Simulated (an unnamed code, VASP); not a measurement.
**One calculation of Sn4Ir3, two programs**

```
CELL_PARAMETERS angstrom
0.00000 4.22094 0.00000
6.34909 -2.11047 0.00000
1.40433 0.00000 -5.24101
ATOMIC_POSITIONS crystal
Sn 0.17180 0.34360 0.18770
Sn 0.82820 0.65640 0.81230
Sn 0.42860 0.85720 0.31360
Sn 0.57140 0.14280 0.68640
Ir 0.00000 0.00000 0.00000
Ir 0.21470 0.42940 0.66310
Ir 0.78530 0.57060 0.33690
```

Alike in both runs: task single point; functional PBE; k mesh 5 × 5 × 4; occupations fermi-dirac, width 0.0347 eV; no spin polarisation.

|  | VASP | unnamed code |
| --- | --- | --- |
| version | VASP 6.6.1 | unnamed code |
| potentials or method | VASP PAW PBE potentials, release 64 (Sn_d, Ir) | PAW plane waves |
| plane-wave cutoff (eV) | 500 | 420 |
| valence electrons in the cell | 83 | 107 |

VASP gave:

| Quantity | Value |
| --- | --- |
| gap on the k mesh at the Fermi level (eV) | none |
| pressure (GPa) | 4.3 |
| rms of the force components (eV/Å) | 0.349 |

Question: Which values does the unnamed code return?

Answer: gap on the k mesh at the Fermi level (eV): none; pressure (GPa): 4.2; rms of the force components (eV/Å): 0.344.

A gap of «none» marks a metal or a gap that the smearing closes. With one functional, cell and mesh, what is left measures potentials, basis and numerics. VASP's potentials hold 83 valence electrons a cell and the unnamed code's 107, so a difference there can come from the potentials and not from the codes.

Neither program's run includes spin-orbit coupling.
